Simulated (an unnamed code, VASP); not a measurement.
C: VASP beside the unnamed code

```
CELL_PARAMETERS angstrom
0.00000 2.12799 3.32438
1.22941 0.00000 3.32438
1.22941 2.12799 0.00000
ATOMIC_POSITIONS crystal
C 0.16671 0.83329 0.16671
C 0.83329 0.16671 0.83329
```

Alike in both runs: functional PBEsol; dispersion D3(BJ); k mesh 18 × 18 × 18; occupations gaussian, width 0.02 eV; no spin polarisation.

The unnamed code relaxed the structure, and its values are those at the end. VASP's run is a single point on that final structure, the one shown.

|  | VASP | unnamed code |
| --- | --- | --- |
| version | VASP 6.6.1 | unnamed code |
| potentials or method | VASP PAW PBE potentials, release 64 (C) | scalar-relativistic, plane waves, PAW |
| plane-wave cutoff (eV) | 520 | 520 |
| valence electrons in the cell | 8 | 8 |

VASP gave:

```
gap on the k mesh at the Fermi level (eV) : 0.08
least direct gap on the mesh (eV)         : 0.16
pressure (GPa)                            : 0.7
```

Task: Which values does the unnamed code return?

Result: gap on the k mesh at the Fermi level (eV): 0.08; least direct gap on the mesh (eV): 0.16; pressure (GPa): 0.0.

VASP's potentials were made for PBE, not for PBEsol, and the unnamed code warns of the same on its side.

How long it took:

|  | VASP | unnamed code |
| --- | --- | --- |
| wall time | not given | 86 s |
| run on | 1 core | 1 thread |
| processor | virtual AMD Turin | Arm Neoverse N1 |
| launch command | `mpirun -np 1 vasp_std > vasp.out` | `dft run input.yaml --threads 1 --pin off --max-ram 2048MiB --backend cpu --events-out ev --progress --plain --runs-dir out` |

Each run was timed once on a shared host, so it is rough. The unnamed code's time covers its whole relaxation, of 4 steps. The unnamed code was a development build.
